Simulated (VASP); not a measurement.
The system is BaTiO3.

```
CELL_PARAMETERS angstrom
3.99980 0.00000 0.00000
0.00000 3.99980 0.00000
0.00000 0.00000 4.01800
ATOMIC_POSITIONS crystal
Ba 0.99557 0.99064 0.00350
Ti 0.50254 0.49192 0.46877
O 0.47922 0.51432 0.00641
O 0.50273 0.00330 0.50938
O 0.01995 0.49981 0.53994
```

| Item | Value |
| --- | --- |
| Program | VASP 6.6.1 |
| Task | relaxation of cell and atoms |
| Functional | PBEsol |
| Potentials or basis | VASP PAW PBE potentials, release 64 (Ba_sv, Ti_sv, O) |
| Cutoff | 600 eV |
| k mesh | 7 × 7 × 7 |
| Occupations | fermi-dirac, width 0.05 eV |
| Spin | no spin polarisation |

At the start: pressure -1.4 GPa; volume 12.86 Å³/atom.

**Question.** Where does the relaxation end?

**Answer.** Over 26 steps the energy falls by 38.6 meV/atom and the volume is 12.84 Å³/atom (-0.1 %); space group P1 (No. 1, to 0.1 Å) before, R3m (No. 160, to 0.1 Å).

The path:
```csv
step,energy change (eV),largest force (eV/Å),pressure (GPa),volume (Å³)
1,0.0000,1.3145,-1.45,64.28
2,-0.1444,0.5424,2.11,63.20
3,-0.1575,0.3414,3.71,62.76
4,-0.1635,0.4165,-3.35,65.23
5,-0.1804,0.2296,-0.23,64.07
6,-0.1855,0.1655,-0.14,64.07
7,-0.1893,0.0493,0.05,64.08
8,-0.1913,0.0458,0.07,64.13
9,-0.1913,0.0506,0.08,64.14
10,-0.1916,0.0330,-0.19,64.23
11,-0.1916,0.0370,-0.26,64.25
12,-0.1918,0.0343,-0.17,64.22
13,-0.1920,0.0309,0.08,64.14
14,-0.1920,0.0364,0.12,64.12
15,-0.1922,0.0369,0.11,64.14
16,-0.1924,0.0391,0.02,64.21
17,-0.1925,0.0405,-0.02,64.24
18,-0.1927,0.0335,-0.04,64.26
19,-0.1929,0.0266,-0.08,64.31
20,-0.1930,0.0279,0.02,64.27
21,-0.1930,0.0298,0.11,64.23
22,-0.1931,0.0105,-0.05,64.26
23,-0.1931,0.0111,-0.10,64.27
24,-0.1932,0.0103,-0.04,64.23
25,-0.1932,0.0125,0.01,64.20
26,-0.1932,0.0067,0.01,64.19
```

Final structure:
```cif
data_structure
_symmetry_space_group_name_H-M 'P 1'
_symmetry_Int_Tables_number 1
_cell_length_a 3.9973
_cell_length_b 4.0095
_cell_length_c 4.0053
_cell_angle_alpha 89.850
_cell_angle_beta 89.867
_cell_angle_gamma 89.859
_cell_volume 64.19
loop_
_atom_site_label
_atom_site_type_symbol
_atom_site_fract_x
_atom_site_fract_y
_atom_site_fract_z
_atom_site_occupancy
Ba1 Ba 0.99453 0.99377 0.99957 1
Ti1 Ti 0.48339 0.48114 0.48749 1
O1 O 0.50528 0.50569 0.01855 1
O2 O 0.50510 0.01352 0.51086 1
O3 O 0.01170 0.50588 0.51153 1
```

Caveat: the PAW data sets were made with another functional, which shifts forces and pressure a little.

The PBEsol cell relaxation behind this (5 atoms in its input) needed 83 min of wall time on one MPI rank of virtual AMD Turin. Launch command: `mpirun -np 1 vasp_std > vasp.out`. The host was shared with other jobs.
